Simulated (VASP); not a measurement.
Input of a VASP 6.6.1 run:

INCAR

```
SYSTEM = WSe2
ALGO = Normal
DIPOL = 0.5 0.5 0.294
EDIFF = 1E-6
ENCUT = 400
GGA = RP
GGA_COMPAT = .False.
IDIPOL = 3
ISIF = 2
ISMEAR = 0
LASPH = .True.
LCHARG = .True.
LDIPOL = .True.
LELF = .True.
LREAL = .False.
LVACPOTAV = .True.
LVHAR = .True.
LWAVE = .False.
NBANDS = 20
NELM = 120
NELMDL = -8
PREC = Accurate
SIGMA = 0.02
```

File KPOINTS:

```
k-points
0
Gamma
  12 12 1
  0 0 0
```

POSCAR

```
WSe2
1.0
    3.3473554495      0.0000000000      0.0000000000
   -1.6736777247      2.8988948548      0.0000000000
    0.0000000000      0.0000000000     30.5920782400
W Se
1 2
Direct
    0.3333333333      0.6666666667      0.2941938083
    0.6666666667      0.3333333333      0.3490910654
    0.6666666667      0.3333333333      0.2392965512
```

Potentials or basis: VASP PAW PBE potentials, release 64 (W_sv, Se).

The run is started by

```bash
$ cat potpaw_PBE.64/W_sv/POTCAR potpaw_PBE.64/Se/POTCAR > POTCAR
$ mpirun -np 1 vasp_std > vasp.out
```

(1) Predict the band gap on the k mesh.

(2) What does it give for the largest force?

Results:

(1) 1.47 eV.

(2) 0.037 eV/Å.

Caveat: the PAW data sets were made with another functional, which shifts forces and pressure a little; spin-orbit coupling is left out, which moves the levels of the heavy elements.

Cost: the RPBE single point behind this (3 atoms in its input) took 3 min (wall time) on one MPI rank of Intel Xeon 8481C. The host was shared with other jobs.
